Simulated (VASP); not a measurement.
# ZnO in VASP: single point with PBE+D3(BJ)

Aim: the single point of ZnO with PBE+D3(BJ).

Everything below comes from runs of VASP 6.6.1. Logs are shortened: lines on timing, memory, paths and dates and some standing lists are left out, and cuts for length are marked.

## (1) The cell of the first run

The cell holds a slab with vacuum, 2 atoms: a = 3.190 Å, b = 3.190 Å, c = 20.376 Å, α = 90.00°, β = 90.00°, γ = 120.00°.

## (2) Single point, PBE+D3(BJ)

Input file INCAR:

```
PREC = Accurate
ENCUT = 520
EDIFF = 1E-6
ISMEAR = 0
SIGMA = 0.05
LREAL = False
LASPH = True
NELM = 120
ALGO = Normal
ISIF = 2
LWAVE = False
LCHARG = False
LDIPOL = True
IDIPOL = 3
DIPOL = 0.5 0.5 0.500
GGA = PE
IVDW = 12
NBANDS = 16
GGA_COMPAT = False
NELMDL = -8
```

Input file KPOINTS:

```
Automatic mesh
0
Gamma
  12 12 1
```

Input file POSCAR:

```
ZnO
1.0
    3.1904658000      0.0000000000      0.0000000000
   -1.5952329000      2.7630244300      0.0000000000
    0.0000000000      0.0000000000     20.3760001565
Zn O
1 1
Direct
    0.3333333300      0.6666666700      0.5092265448
    0.6666666700      0.3333333300      0.4907734552
```

Potentials or basis: VASP PAW PBE potentials, release 64 (Zn, O).

Launch:

```
$ cat potpaw_PBE.64/Zn/POTCAR potpaw_PBE.64/O/POTCAR > POTCAR
$ mpirun -np 1 vasp_std > vasp.out
```

OUTCAR:

```text
PREC = Accurate
   ENCUT = 520
   EDIFF = 1E-6
   ISMEAR = 0
   LREAL = False
   LASPH = True
   NELM = 120
   ISIF = 2
   GGA = PE
   IVDW = 12
   NELMDL = -8
 IVDW          = 12

 ion  position               nearest neighbor table
   1  0.333  0.667  0.509-   2 1.88   2 1.88   2 1.88
   2  0.667  0.333  0.491-   1 1.88   1 1.88   1 1.88

  LATTYP: Found a hexagonal cell.
 ALAT       =     3.1904658000
 C/A-ratio  =     6.3865283109

  Lattice vectors:

 A1 = (   3.1904658000,   0.0000000000,   0.0000000000)
 A2 = (  -1.5952329000,   2.7630244300,   0.0000000000)
 A3 = (   0.0000000000,   0.0000000000,  20.3760001565)

Analysis of symmetry for initial positions (statically):
=====================================================================
 Subroutine PRICEL returns:
 Original cell was already a primitive cell.

 Routine SETGRP: Setting up the symmetry group for a
 hexagonal supercell.

 Subroutine GETGRP returns: Found  6 space group operations
 (whereof  6 operations were pure point group operations)
 out of a pool of 24 trial point group operations.

The static configuration has the point symmetry C_3v.

Analysis of symmetry for dynamics (positions and initial velocities):
=====================================================================
 Subroutine PRICEL returns:
 Original cell was already a primitive cell.

 Routine SETGRP: Setting up the symmetry group for a
 hexagonal supercell.

 Subroutine GETGRP returns: Found  6 space group operations
 (whereof  6 operations were pure point group operations)
 out of a pool of 24 trial point group operations.

The dynamic configuration has the point symmetry C_3v.

 Subroutine INISYM returns: Found  6 space group operations
 (whereof  6 operations are pure point group operations),
 and found     1 'primitive' translations

----------------------------------------------------------------------------------------

                                     Primitive cell

  volume of cell :     179.6213

  direct lattice vectors                    reciprocal lattice vectors
     3.190465800  0.000000000  0.000000000     0.313433857  0.180961122  0.000000000
    -1.595232900  2.763024430  0.000000000     0.000000000  0.361922243  0.000000000
     0.000000000  0.000000000 20.376000157     0.000000000  0.000000000  0.049077346

  length of vectors
     3.190465800  3.190465798 20.376000157     0.361922243  0.361922243  0.049077346

  position of ions in fractional coordinates (direct lattice)
     0.333333330  0.666666670  0.509226545
     0.666666670  0.333333330  0.490773455

  ion indices of the primitive-cell ions
   primitive index   ion index
                 1           1
                 2           2

----------------------------------------------------------------------------------------

 KPOINTS: Automatic mesh

Automatic generation of k-mesh.
 Grid dimensions read from file:
 generate k-points for:   12   12    1

 Generating k-lattice:

  Cartesian coordinates                     Fractional coordinates (reciprocal lattice)
     0.026119488  0.015080093  0.000000000     0.083333333  0.000000000  0.000000000
     0.000000000  0.030160187  0.000000000     0.000000000  0.083333333  0.000000000
     0.000000000  0.000000000  0.049077346     0.000000000  0.000000000  1.000000000

  Length of vectors
     0.030160187  0.030160187  0.049077346

  Shift w.r.t. Gamma in fractional coordinates (k-lattice)
     0.000000000  0.000000000  0.000000000

 Subroutine IBZKPT returns following result:
 ===========================================

 Found     19 irreducible k-points:

 Following reciprocal coordinates:
            Coordinates               Weight
  0.000000  0.000000  0.000000      1.000000
  0.083333  0.000000  0.000000      6.000000
  0.166667  0.000000  0.000000      6.000000
  0.250000  0.000000  0.000000      6.000000
  0.333333  0.000000  0.000000      6.000000
  0.416667  0.000000  0.000000      6.000000
[... 11 lines left out ...]
  0.333333  0.250000  0.000000     12.000000
  0.333333  0.333333  0.000000      2.000000
   k-points           NKPTS =     19   k-points in BZ     NKDIM =     19   number of bands    NBANDS=     16
   number of dos      NEDOS =    301   number of ions     NIONS =      2
   total plane-waves  NPLWV =  92160
   dimension x,y,z NGX =    24 NGY =   24 NGZ =  160
   dimension x,y,z NGXF=    48 NGYF=   48 NGZF=  320
   ions per type =               1   1
   NGX,Y,Z   is equivalent  to a cutoff of  12.51, 12.51, 13.05 a.u.
   NGXF,Y,Z  is equivalent  to a cutoff of  25.01, 25.01, 26.11 a.u.
 SYSTEM =  unknown system
   PREC   = accura    normal or accurate (medium, high low for compatibility)
   ISTART =      0    job   : 0-new  1-cont  2-samecut
   ICHARG =      2    charge: 1-file 2-atom 10-const
   ISPIN  =      1    spin polarized calculation?
   LNONCOLLINEAR =      F non collinear calculations
   LSORBIT =      F    spin-orbit coupling
   LASPH  =      T    aspherical Exc in radial PAW
   ENCUT  =  520.0 eV  38.22 Ry    6.18 a.u.   5.93  5.93 37.89*2*pi/ulx,y,z
   NELM   =    120;   NELMIN=  2; NELMDL= -8     # of ELM steps
   EDIFF  = 0.1E-05   stopping-criterion for ELM
   LREAL  =      F    real-space projection
   EDIFFG = 0.1E-04   stopping-criterion for IOM
   NSW    =      0    number of steps for IOM
   IBRION =     -1    ionic relax: 0-MD 1-quasi-New 2-CG
   NFREE  =      0    steps in history (QN), initial steepest desc. (CG)
   ISIF   =      2    stress and relaxation
   ISYM   =      2    0-nonsym 1-usesym 2-fastsym
   POTIM  = 0.5000    time-step for ionic-motion
   TEBEG  =    0.0;   TEEND  =   0.0 temperature during run
   PSTRESS=    0.0 pullay stress
   NELECT =      18.0000    total number of electrons
   NUPDOWN=      -1.0000    fix difference up-down
   EMIN   =  10.00;   EMAX   =-10.00  energy-range for DOS
   EFERMI =   0.00;   METHOD = LEGACY
   ISMEAR =     0;   SIGMA  =   0.05  broadening in eV -4-tet -1-fermi 0-gaus
   EFERMI_NEDOS =   21; number of points for ismear=-14 and -15
   IALGO  =     38    algorithm
   IMIX   =      4    mixing-type and parameters
     AMIX     =   0.40;   BMIX     =  1.00
     AMIX_MAG =   1.60;   BMIX_MAG =  1.00
  volume/ion in A,a.u.               =      89.81       606.07
  Fermi-wavevector in a.u.,A,eV,Ry     =   0.760408  1.436962  7.867156  0.578220
  Thomas-Fermi vector in A             =   1.859418
   LORBIT       =      0    0 simple, 1 ext, 2 COOP (PROOUT), +10 PAW based schemes
   GGA     = PE    functional components
   LHFCALC =     F    Hartree Fock is set to
   AEXX    =    0.0000 exact exchange contribution
   IVDW    =    12    specifies the selected vdW correction
   LEPSILON=     F    determine dielectric tensor
   LRPA    =     F    only Hartree local field effects (RPA)
 non-spin polarized calculation
 Gauss-broadening in eV      SIGMA  =   0.05
  energy-cutoff  :      520.00
  volume of cell :      179.62
 maximum number of plane-waves:      4870
 NGX is ok and might be reduce to    24
   NGX = 11   NGY = 11   NGZ = 75

 number of electron      18.0000002 magnetization

 dipolmoment           0.000000      0.000000     -0.112510 electrons x Angstroem

 Free energy of the ion-electron system (eV)
  ---------------------------------------------------
  ext. energy  EPLUGINS =         0.00000000
  ---------------------------------------------------
  free energy    TOTEN  =        -8.24257750 eV

  energy without entropy =       -8.24257750  energy(sigma->0) =       -8.24257750

 E-fermi :  -4.0785     XC(G=0):  -2.0631

 val. band max:       -4.3280087708   @ k =   0.0000   0.0000   0.0000
 cond. band min:      -2.9224046605   @ k =   0.0000   0.0000   0.0000
 fundamental gap:      1.4056041103
 Fermi energy:        -4.0784828945

 k-point     1 :       0.0000    0.0000    0.0000
  band No.  band energies     occupation
      1     -22.0798      2.00000
      2     -10.6035      2.00000
      3     -10.6035      2.00000
      4      -9.5020      2.00000
      5      -9.2124      2.00000
      6      -9.2124      2.00000
[... 8 lines left out ...]
     15       3.1400      0.00000
     16       3.2054      0.00000

 k-point     2 :       0.0833    0.0000    0.0000
  band No.  band energies     occupation
      1     -22.0455      2.00000
      2     -10.6228      2.00000
      3     -10.5605      2.00000
      4      -9.5050      2.00000
      5      -9.2336      2.00000
      6      -9.2139      2.00000
[... 8 lines left out ...]
     15       3.2906      0.00000
     16       3.3172      0.00000

 k-point     3 :       0.1667    0.0000    0.0000
  band No.  band energies     occupation
      1     -21.9505      2.00000
      2     -10.6584      2.00000
      3     -10.4382      2.00000
      4      -9.5322      2.00000
      5      -9.2574      2.00000
      6      -9.2161      2.00000
[... 8 lines left out ...]
     15       3.6493      0.00000
     16       3.7344      0.00000

 k-point     4 :       0.2500    0.0000    0.0000
  band No.  band energies     occupation
      1     -21.8181      2.00000
      2     -10.6631      2.00000
      3     -10.2589      2.00000
      4      -9.5873      2.00000
      5      -9.2403      2.00000
      6      -9.2121      2.00000
[... 8 lines left out ...]
     15       4.1756      0.00000
     16       4.4350      0.00000
[... 229 lines left out ...]
 k-point    17 :       0.2500    0.2500    0.0000
  band No.  band energies     occupation
      1     -21.5478      2.00000
      2     -10.2768      2.00000
      3      -9.9592      2.00000
      4      -9.6366      2.00000
      5      -9.2000      2.00000
      6      -8.9947      2.00000
[... 8 lines left out ...]
     15       5.6055      0.00000
     16       5.9917      0.00000

 k-point    18 :       0.3333    0.2500    0.0000
  band No.  band energies     occupation
      1     -21.4980      2.00000
      2     -10.0999      2.00000
      3      -9.8855      2.00000
      4      -9.6524      2.00000
      5      -9.1964      2.00000
      6      -8.7608      2.00000
[... 8 lines left out ...]
     15       5.9188      0.00000
     16       6.3790      0.00000

 k-point    19 :       0.3333    0.3333    0.0000
  band No.  band energies     occupation
      1     -21.4802      2.00000
      2      -9.9666      2.00000
      3      -9.8661      2.00000
      4      -9.6972      2.00000
      5      -9.2040      2.00000
      6      -8.5501      2.00000
[... 8 lines left out ...]
     15       6.2699      0.00000
     16       6.5591      0.00000

------------------------ aborting loop because EDIFF is reached ----------------------------------------

 vacuum level on the upper side and lower side of the slab       (xc-potential included)        -1.305         0.940

 Edisp (eV)   -0.17126

 E8    (eV) :    -0.0686

  FORCE on cell =-STRESS in cart. coord.  units (eV):
  Direction    XX          YY          ZZ          XY          YZ          ZX
  --------------------------------------------------------------------------------------
  -------------------------------------------------------------------------------------
  Total       1.43093     1.43093    -0.37377     0.00000    -0.00000     0.00000
  in kB      12.76355    12.76355    -3.33391     0.00000    -0.00000     0.00000
  external pressure =        7.40 kB  Pullay stress =        0.00 kB

 VOLUME and BASIS-vectors are now :
 -----------------------------------------------------------------------------
  energy-cutoff  :      520.00
  volume of cell :      179.62
      direct lattice vectors                 reciprocal lattice vectors
     3.190465800  0.000000000  0.000000000     0.313433857  0.180961122  0.000000000
    -1.595232900  2.763024430  0.000000000     0.000000000  0.361922243  0.000000000
     0.000000000  0.000000000 20.376000157     0.000000000  0.000000000  0.049077346

 POSITION                                       TOTAL-FORCE (eV/Angst)
 -----------------------------------------------------------------------------------
     -0.00000      1.84202     10.37600         0.000000      0.000000     -0.944934
      1.59523      0.92101     10.00000        -0.000000     -0.000000      0.944934
 -----------------------------------------------------------------------------------
    total drift:                               -0.000014      0.000008      0.000325

  FREE ENERGIE OF THE ION-ELECTRON SYSTEM (eV)
  ---------------------------------------------------
  free  energy   TOTEN  =        -8.4138411666 eV

  energy  without entropy=       -8.4138411666  energy(sigma->0) =       -8.41384117

 vacuum level on the upper side and lower side of the slab        -0.444         1.852
```

Run time: 2.5 min. Hardware: 1 thread of Intel Xeon 8259CL, shared host; peak memory 0.31 GiB.

What came out:

- Free energy: -8.4138 eV
- Largest force: 0.945 eV/Å
- Band gap on the k mesh: 1.41 eV, direct
- Dispersion energy per atom: -0.086 eV

Forces in eV/Å, atoms in the order of the input:
```
Zn   0.000  0.000 -0.945
O    0.000  0.000  0.945
```

Levels at points of the mesh, in eV from the valence-band top:
```
           k point  band 7  band 8  band 9  band 10  band 11  band 12
(0.00, 0.00, 0.00)   -2.90    0.00    0.00     1.41     3.89     4.72
(0.50, 0.00, 0.00)   -4.04   -1.73   -1.21     4.70     6.27     8.49
```
